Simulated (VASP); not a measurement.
# LiBr in VASP: single point with PBEsol

Aim: the single point of LiBr with PBEsol.

All numbers are computed with VASP 6.6.1; they aren't measurements. Logs are shortened: lines on timing, memory, paths and dates and some standing lists are left out, and cuts for length are marked.

## 1. The cell of the first run

The cell holds a slab with vacuum, 8 atoms: a = 3.826 Å, b = 3.826 Å, c = 21.117 Å, α = 90.00°, β = 90.00°, γ = 90.00°.

## 2. Single point, PBEsol

INCAR reads:

```
SYSTEM = LiBr
PREC = Accurate ; ENCUT = 650
EDIFF = 1E-6 ; ISMEAR = -1
SIGMA = 0.05 ; LREAL = .False.
LASPH = .True. ; NELM = 120
ALGO = Normal ; ISIF = 2
LWAVE = .False. ; LCHARG = .True.
GGA = PS ; LELF = .True.
LVHAR = .True. ; NBANDS = 30
GGA_COMPAT = .False. ; NELMDL = -8
```

KPOINTS reads:

```
regular mesh
0
Gamma
  6 6 1
  0 0 0
```

POSCAR reads:

```
LiBr
1.0
    2.7056570000      2.7056570000      0.0000000000
   -2.7056570000      2.7056570000      0.0000000000
    0.0000000000      0.0000000000     21.1169710000
Br Li
4 4
Direct
    0.4981950000      0.5018750000      0.3038010000
    0.4981290000      0.5016840000      0.5642830000
    0.9978960000      0.0017760000      0.4369590000
    0.9979980000      0.0014720000      0.6974390000
    0.9987020000      0.0017060000      0.3154120000
    0.9983300000      0.0015860000      0.5711470000
    0.4972940000      0.5013990000      0.4301400000
    0.4977590000      0.5010380000      0.6857940000
```

Potentials or basis: VASP PAW PBE potentials, release 64 (Br, Li_sv).

Launch:

```bash
> cat potpaw_PBE.64/Br/POTCAR potpaw_PBE.64/Li_sv/POTCAR > POTCAR
> mpirun -np 1 vasp_std > vasp.out
```

OUTCAR:

```text
SYSTEM = LiBr
   PREC = Accurate
   ENCUT = 650
   EDIFF = 1E-6
   ISMEAR = -1
   LREAL = .False.
   LASPH = .True.
   NELM = 120
   ISIF = 2
   GGA = PS
   NELMDL = -8

 ion  position               nearest neighbor table
   1  0.498  0.502  0.304-   7 2.67
   2  0.498  0.502  0.564-   8 2.57
   3  0.998  0.002  0.437-   5 2.57
   4  0.998  0.001  0.697-   6 2.67
   5  0.999  0.002  0.315-   3 2.57
   6  0.998  0.002  0.571-   4 2.67
   7  0.497  0.501  0.430-   1 2.67
   8  0.498  0.501  0.686-   2 2.57

  LATTYP: Found a simple tetragonal cell.
 ALAT       =     3.8263768245
 C/A-ratio  =     5.5187902207

  Lattice vectors:

 A1 = (   2.7056570000,   2.7056570000,   0.0000000000)
 A2 = (  -2.7056570000,   2.7056570000,   0.0000000000)
 A3 = (   0.0000000000,   0.0000000000,  21.1169710000)

Analysis of symmetry for initial positions (statically):
=====================================================================
 Subroutine PRICEL returns:
 Original cell was already a primitive cell.

 Routine SETGRP: Setting up the symmetry group for a
 simple tetragonal supercell.

 Subroutine GETGRP returns: Found  1 space group operations
 (whereof  1 operations were pure point group operations)
 out of a pool of 16 trial point group operations.

The static configuration has the point symmetry C_1 .

Analysis of symmetry for dynamics (positions and initial velocities):
=====================================================================
 Subroutine PRICEL returns:
 Original cell was already a primitive cell.

 Routine SETGRP: Setting up the symmetry group for a
 simple tetragonal supercell.

 Subroutine GETGRP returns: Found  1 space group operations
 (whereof  1 operations were pure point group operations)
 out of a pool of 16 trial point group operations.

The dynamic configuration has the point symmetry C_1 .

 Subroutine INISYM returns: Found  1 space group operations
 (whereof  1 operations are pure point group operations),
 and found     1 'primitive' translations

----------------------------------------------------------------------------------------

                                     Primitive cell

  volume of cell :     309.1769

  direct lattice vectors                    reciprocal lattice vectors
     2.705657000  2.705657000  0.000000000     0.184797999  0.184797999  0.000000000
    -2.705657000  2.705657000  0.000000000    -0.184797999  0.184797999  0.000000000
     0.000000000  0.000000000 21.116971000     0.000000000  0.000000000  0.047355276

  length of vectors
     3.826376825  3.826376825 21.116971000     0.261343837  0.261343837  0.047355276

  position of ions in fractional coordinates (direct lattice)
     0.498195000  0.501875000  0.303801000
     0.498129000  0.501684000  0.564283000
     0.997896000  0.001776000  0.436959000
     0.997998000  0.001472000  0.697439000
     0.998702000  0.001706000  0.315412000
     0.998330000  0.001586000  0.571147000
     0.497294000  0.501399000  0.430140000
     0.497759000  0.501038000  0.685794000

  ion indices of the primitive-cell ions
   primitive index   ion index
                 1           1
                 2           2
                 3           3
                 4           4
                 5           5
                 6           6
                 7           7
                 8           8

----------------------------------------------------------------------------------------

 KPOINTS: regular mesh

Automatic generation of k-mesh.
 Grid dimensions read from file:
 generate k-points for:    6    6    1

 Generating k-lattice:

  Cartesian coordinates                     Fractional coordinates (reciprocal lattice)
     0.030799667  0.030799667  0.000000000     0.166666667  0.000000000  0.000000000
    -0.030799667  0.030799667  0.000000000     0.000000000  0.166666667  0.000000000
     0.000000000  0.000000000  0.047355276     0.000000000  0.000000000  1.000000000

  Length of vectors
     0.043557306  0.043557306  0.047355276

  Shift w.r.t. Gamma in fractional coordinates (k-lattice)
     0.000000000  0.000000000  0.000000000

 Subroutine IBZKPT returns following result:
 ===========================================

 Found     20 irreducible k-points:

 Following reciprocal coordinates:
            Coordinates               Weight
  0.000000  0.000000  0.000000      1.000000
  0.166667  0.000000  0.000000      2.000000
  0.000000  0.166667  0.000000      2.000000
  0.333333  0.000000  0.000000      2.000000
  0.000000  0.333333  0.000000      2.000000
  0.500000  0.000000  0.000000      1.000000
[... 12 lines left out ...]
 -0.333333  0.500000  0.000000      2.000000
  0.500000  0.500000  0.000000      1.000000
   k-points           NKPTS =     20   k-points in BZ     NKDIM =     20   number of bands    NBANDS=     30
   number of dos      NEDOS =    301   number of ions     NIONS =      8
   total plane-waves  NPLWV = 184320
   dimension x,y,z NGX =    32 NGY =   32 NGZ =  180
   dimension x,y,z NGXF=    64 NGYF=   64 NGZF=  360
   ions per type =               4   4
   NGX,Y,Z   is equivalent  to a cutoff of  13.90, 13.90, 14.17 a.u.
   NGXF,Y,Z  is equivalent  to a cutoff of  27.81, 27.81, 28.34 a.u.
 SYSTEM =  LiBr
   PREC   = accura    normal or accurate (medium, high low for compatibility)
   ISTART =      0    job   : 0-new  1-cont  2-samecut
   ICHARG =      2    charge: 1-file 2-atom 10-const
   ISPIN  =      1    spin polarized calculation?
   LNONCOLLINEAR =      F non collinear calculations
   LSORBIT =      F    spin-orbit coupling
   LASPH  =      T    aspherical Exc in radial PAW
   ENCUT  =  650.0 eV  47.77 Ry    6.91 a.u.   7.95  7.95 43.90*2*pi/ulx,y,z
   NELM   =    120;   NELMIN=  2; NELMDL= -8     # of ELM steps
   EDIFF  = 0.1E-05   stopping-criterion for ELM
   LREAL  =      F    real-space projection
   EDIFFG = 0.1E-04   stopping-criterion for IOM
   NSW    =      0    number of steps for IOM
   IBRION =     -1    ionic relax: 0-MD 1-quasi-New 2-CG
   NFREE  =      0    steps in history (QN), initial steepest desc. (CG)
   ISIF   =      2    stress and relaxation
   ISYM   =      2    0-nonsym 1-usesym 2-fastsym
   POTIM  = 0.5000    time-step for ionic-motion
   TEBEG  =    0.0;   TEEND  =   0.0 temperature during run
   PSTRESS=    0.0 pullay stress
   NELECT =      40.0000    total number of electrons
   NUPDOWN=      -1.0000    fix difference up-down
   EMIN   =  10.00;   EMAX   =-10.00  energy-range for DOS
   EFERMI =   0.00;   METHOD = LEGACY
   ISMEAR =    -1;   SIGMA  =   0.05  broadening in eV -4-tet -1-fermi 0-gaus
   EFERMI_NEDOS =   21; number of points for ismear=-14 and -15
   IALGO  =     38    algorithm
   IMIX   =      4    mixing-type and parameters
     AMIX     =   0.40;   BMIX     =  1.00
     AMIX_MAG =   1.60;   BMIX_MAG =  1.00
  volume/ion in A,a.u.               =      38.65       260.80
  Fermi-wavevector in a.u.,A,eV,Ry     =   0.827991  1.564677  9.327742  0.685570
  Thomas-Fermi vector in A             =   1.940291
   LORBIT       =      0    0 simple, 1 ext, 2 COOP (PROOUT), +10 PAW based schemes
   GGA     = PS    functional components
   LHFCALC =     F    Hartree Fock is set to
   AEXX    =    0.0000 exact exchange contribution
   IVDW    =     0    specifies the selected vdW correction
   LEPSILON=     F    determine dielectric tensor
   LRPA    =     F    only Hartree local field effects (RPA)
 non-spin polarized calculation
  energy-cutoff  :      650.00
  volume of cell :      309.18
 maximum number of plane-waves:     11720
   NGX = 15   NGY = 15   NGZ = 87

 number of electron      39.9999978 magnetization

 Free energy of the ion-electron system (eV)
  ---------------------------------------------------
  ext. energy  EPLUGINS =         0.00000000
  ---------------------------------------------------
  free energy    TOTEN  =       -27.47857918 eV

  energy without entropy =      -27.47857918  energy(sigma->0) =      -27.47857918

 E-fermi :  -1.8135     XC(G=0):  -5.0186

 val. band max:       -2.9472211367   @ k =   0.0000   0.3333   0.0000
 cond. band min:       1.9736259635   @ k =   0.0000   0.0000   0.0000
 fundamental gap:      4.9208471002
 Fermi energy:        -1.8134689029

 k-point     1 :       0.0000    0.0000    0.0000
  band No.  band energies     occupation
      1     -46.6322      2.00000
      2     -46.6308      2.00000
      3     -46.5122      2.00000
      4     -46.5111      2.00000
      5     -16.4354      2.00000
      6     -16.1417      2.00000
[... 22 lines left out ...]
     29       5.0141      0.00000
     30       5.8765      0.00000

 k-point     2 :       0.1667    0.0000    0.0000
  band No.  band energies     occupation
      1     -46.6321      2.00000
      2     -46.6306      2.00000
      3     -46.5121      2.00000
      4     -46.5109      2.00000
      5     -16.3617      2.00000
      6     -16.0928      2.00000
[... 22 lines left out ...]
     29       5.5535      0.00000
     30       5.6172      0.00000

 k-point     3 :       0.0000    0.1667    0.0000
  band No.  band energies     occupation
      1     -46.6321      2.00000
      2     -46.6306      2.00000
      3     -46.5121      2.00000
      4     -46.5109      2.00000
      5     -16.3617      2.00000
      6     -16.0928      2.00000
[... 22 lines left out ...]
     29       5.5535      0.00000
     30       5.6172      0.00000

 k-point     4 :       0.3333    0.0000    0.0000
  band No.  band energies     occupation
      1     -46.6318      2.00000
      2     -46.6304      2.00000
      3     -46.5118      2.00000
      4     -46.5107      2.00000
      5     -16.1838      2.00000
      6     -16.0027      2.00000
[... 22 lines left out ...]
     29       5.7426      0.00000
     30       5.8316      0.00000

 k-point     5 :       0.0000    0.3333    0.0000
  band No.  band energies     occupation
      1     -46.6318      2.00000
      2     -46.6304      2.00000
      3     -46.5118      2.00000
      4     -46.5107      2.00000
      5     -16.1838      2.00000
      6     -16.0027      2.00000
[... 22 lines left out ...]
     29       5.7426      0.00000
     30       5.8316      0.00000
[... 394 lines left out ...]
     29       5.6793      0.00000
     30       5.8537      0.00000

 k-point    18 :       0.5000    0.3333    0.0000
  band No.  band energies     occupation
      1     -46.6314      2.00000
      2     -46.6299      2.00000
      3     -46.5113      2.00000
      4     -46.5103      2.00000
      5     -15.8602      2.00000
      6     -15.8583      2.00000
[... 22 lines left out ...]
     29       6.1932      0.00000
     30       6.1957      0.00000

 k-point    19 :      -0.3333    0.5000    0.0000
  band No.  band energies     occupation
      1     -46.6314      2.00000
      2     -46.6299      2.00000
      3     -46.5113      2.00000
      4     -46.5103      2.00000
      5     -15.8602      2.00000
      6     -15.8583      2.00000
[... 22 lines left out ...]
     29       6.1941      0.00000
     30       6.1948      0.00000

 k-point    20 :       0.5000    0.5000    0.0000
  band No.  band energies     occupation
      1     -46.6313      2.00000
      2     -46.6298      2.00000
      3     -46.5112      2.00000
      4     -46.5102      2.00000
      5     -15.8035      2.00000
      6     -15.8016      2.00000
[... 22 lines left out ...]
     29       6.1465      0.00000
     30       6.1470      0.00000

------------------------ aborting loop because EDIFF is reached ----------------------------------------

  FORCE on cell =-STRESS in cart. coord.  units (eV):
  Direction    XX          YY          ZZ          XY          YZ          ZX
  --------------------------------------------------------------------------------------
  -------------------------------------------------------------------------------------
  Total       -1.2232290     -1.2228599     -0.2133351      0.0000252      0.0037407     -0.0004497
  in kB       -6.3388615     -6.3369485     -1.1055179      0.0001308      0.0193845     -0.0023306
  external PRESSURE =      -4.5937760 kB  Pullay stress =       0.0000000 kB

 VOLUME and BASIS-vectors are now :
 -----------------------------------------------------------------------------
  energy-cutoff  :      650.00
  volume of cell :      309.18
      direct lattice vectors                 reciprocal lattice vectors
     2.705657000  2.705657000  0.000000000     0.184797999  0.184797999  0.000000000
    -2.705657000  2.705657000  0.000000000    -0.184797999  0.184797999  0.000000000
     0.000000000  0.000000000 21.116971000     0.000000000  0.000000000  0.047355276

 POSITION                                       TOTAL-FORCE (eV/Angst)
 -----------------------------------------------------------------------------------
     -0.00996      2.70585      6.41536         0.000931     -0.000270      0.009035
     -0.00962      2.70515     11.91595         0.000547     -0.000332     -0.030968
      2.69516      2.70477      9.22725         0.000484     -0.001177      0.031274
      2.69626      2.70422     14.72780         0.000440     -0.000444     -0.008771
      2.69753      2.70676      6.66055        -0.001291     -0.000676     -0.007598
      2.69685      2.70543     12.06089        -0.000803     -0.000435     -0.011200
     -0.01111      2.70212      9.08325         0.000353      0.002310      0.009571
     -0.00887      2.70240     14.48189        -0.000661      0.001025      0.008657
 -----------------------------------------------------------------------------------
    total drift:                               -0.002069     -0.000372      0.000585

  FREE ENERGIE OF THE ION-ELECTRON SYSTEM (eV)
  ---------------------------------------------------
  free  energy   TOTEN  =       -27.4785791797 eV

  energy  without entropy=      -27.4785791796  energy(sigma->0) =      -27.47857918
```

Wall time 12 min (1 thread of AMD EPYC 7R13, shared host); peak memory 0.5 GiB.

What came out:

| Item | Value |
| --- | --- |
| Free energy | -27.4786 eV |
| Largest force | 0.031 eV/Å |
| Band gap on the k mesh | 4.92 eV (least direct gap 4.97 eV) |

Forces on the atoms (eV/Å):
```
Br   0.001  0.000  0.009
Br   0.001  0.000 -0.031
Br   0.000 -0.001  0.031
Br   0.000  0.000 -0.009
Li  -0.001 -0.001 -0.008
Li  -0.001  0.000 -0.011
Li   0.000  0.002  0.010
Li  -0.001  0.001  0.009
```

Caveat: there is no dipole correction, which matters where the two faces differ; the PAW data sets were made with another functional, which shifts forces and pressure a little.
